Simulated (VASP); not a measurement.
Write the native input for VASP 6.6.1 that does the following.

| Item | Value |
| --- | --- |
| Task | single point |
| Functional | PBE |
| Potentials or basis | VASP PAW PBE potentials, release 64 (Fe, Co) |
| Cutoff | 400 eV |
| k mesh | 1 × 1 × 1, shifted |
| Occupations | fermi-dirac, width 0.05 eV |
| Spin | no spin polarisation |
| Dipole correction | no |
| Mended | yes |
| Further INCAR settings | LREAL = Auto; ALGO = Normal; EDIFF = 1e-06; NBANDS = 116; ISYM = -1 |

The structure of Fe5Co lies in POSCAR:

```
Fe5Co
1.0
    6.5850490000     -0.2081250000      0.1148480000
   -0.2081250000      6.4634040000     -0.0780520000
    0.1148480000     -0.0780520000      6.5184220000
Fe Co
20 4
Direct
    0.0184923655      0.1739188756      0.3383927743
    0.8576472973      0.8204886772      0.1805841514
    0.4961886271      0.3461157987      0.5092115483
    0.6829014982      1.0012889823      0.4892679143
    0.3441387613      0.5049351184      0.8357221345
    0.5028305141      0.8398718946      0.9855962996
    0.2028927472      0.0114570204      0.9949046590
    0.3396327108      0.3528834391      0.1815862981
    0.6960407655      0.1622441534      0.1453009012
    0.8729640439     -0.0007921726      0.8444911966
    0.5138420872      0.6793663258      0.3328120156
    0.3443418410      0.0082852196      0.3302231286
    0.1772714383      0.6536239686      0.1707855656
    0.1839426500      0.5044526320      0.5079830811
    0.5241822886      0.1555729380      0.8403155689
    0.0132946831      0.6730497897      0.8496738957
    0.1727066035      0.1565588925      0.6667453759
    0.6989681380      0.6625484084      0.6643428633
    0.8137576365      0.4840823781      0.3348750910
    0.0081139433      0.3277200141      1.0088291817
    0.3627797018      0.8168348804      0.6508136590
    0.8499252556      0.3175503221      0.6530432092
    0.0208881890      0.8224486496      0.5152146939
    0.6728155226      0.5126258721     -0.0091941029
```

The input as run:

INCAR

```
SYSTEM = Fe5Co
PREC = Accurate
ENCUT = 400
EDIFF = 1E-6
ISMEAR = -1
SIGMA = 0.05
LREAL = Auto
LASPH = .TRUE.
NELM = 120
ALGO = Normal
ISIF = 2
LWAVE = .FALSE.
LCHARG = .FALSE.
GGA = PE
ISYM = -1
NBANDS = 116
GGA_COMPAT = .FALSE.
```

KPOINTS

```
explicit points
1
Reciprocal
  0.25000000   0.25000000   0.25000000 1
```

Potentials or basis: VASP PAW PBE potentials, release 64 (Fe, Co).

Command:

```bash
$ cat potpaw_PBE.64/Fe/POTCAR potpaw_PBE.64/Co/POTCAR > POTCAR
$ mpirun -np 1 vasp_std > vasp.out
```

Results of the run:

- Pressure: -23.7 GPa
- Largest force: 1.330 eV/Å

Caveat: the atoms stand as in a frame of molecular dynamics; the run has no spin polarisation.

Run time: 3.1 min on 1 thread of Intel(R) Xeon(R) 6975P-C (Granite Rapids) (shared host), peak memory 0.3 GiB.
